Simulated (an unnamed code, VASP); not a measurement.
## SnO2: VASP beside the unnamed code

The input INCAR:

```
PREC = Accurate ; ENCUT = 520
EDIFF = 1E-7 ; ISMEAR = -1
SIGMA = 0.03 ; LREAL = False
LASPH = True ; NELM = 80
ALGO = Normal ; ISIF = 2
LWAVE = False ; LCHARG = False
GGA = PE ; NBANDS = 20
```

KPOINTS

```
Automatic mesh
0
Gamma
  5 4 3
```

Contents of POSCAR:

```
SnO2
1.0
    3.0232700000      0.0000000000      0.0000000000
    0.0000000000      4.9646800000      0.0000000000
    0.0000000000      0.0000000000      5.9769600000
Sn O
1 2
Direct
    0.5000000000      0.5000000000      0.0000000000
    0.0000000000      0.5000000000      0.7757200000
    0.0000000000      0.5000000000      0.2242800000
```

input.yaml

```yaml
crystal:
  lattice:
    - [3.02327, 0.0, 0.0]
    - [0.0, 4.96468, 0.0]
    - [0.0, 0.0, 5.97696]
  atoms:
    - { symbol: Sn, position: [0.5, 0.5, 0.0] }
    - { symbol: O, position: [0.0, 0.5, 0.77572] }
    - { symbol: O, position: [0.0, 0.5, 0.22428] }
kpoints:
  mp_grid: { grid: [5, 4, 3] }
scf:
  occupations: { method: fermi_dirac, width: 0.03 }
hamiltonian:
  xc: pbe
  pseudopotentials: { kind: all_electron, lapw: { basis_error: 0.002 } }
output:
  forces: true
  stress: true
  eigenvalues: true
```

Alike in both runs: task single point; functional PBE; k mesh 5 × 4 × 3; occupations fermi-dirac, width 0.03 eV; no spin polarisation.

```csv
,VASP,unnamed code
version,VASP 6.6.1,unnamed code
potentials or method,"VASP PAW PBE potentials, release 64 (Sn_d, O), cutoff 520 eV","all-electron LAPW, scalar-relativistic"
```

The unnamed code gave:

* gap on the k mesh at the Fermi level (eV): 1.36
* least direct gap on the mesh (eV): 1.87
* pressure (GPa): 0.5
* traceless stress, the component that is largest in VASP (GPa): 0.05
* rms of the force components (eV/Å): 0.004

Estimate VASP's values.

gap on the k mesh at the Fermi level (eV): 1.33; least direct gap on the mesh (eV): 1.85; pressure (GPa): 0.8; traceless stress, the component that is largest in VASP (GPa): -0.34; rms of the force components (eV/Å): 0.044.

Atom by atom the forces differ by 0.047 eV/Å (rms over components). The unnamed code ran all-electron here, and VASP with PAW potentials.

Run times:

|  | VASP | unnamed code |
| --- | --- | --- |
| wall time | not given | 9.3 s |
| run on | 1 core | 2 threads |
| processor | Intel Xeon 6975P-C (Granite Rapids) | AMD EPYC 7R43 (Zen 3) |
| launch command | `mpirun -np 1 vasp_std > vasp.out` | `dft run input.yaml --threads 2 --pin off --max-ram 6144MiB --backend cpu --events-out ev --progress --plain --runs-dir out` |

Each time is that of a single run on a host shared with other jobs, which can slow it. A run may also have computed things that aren't shown. The unnamed code was a development build.
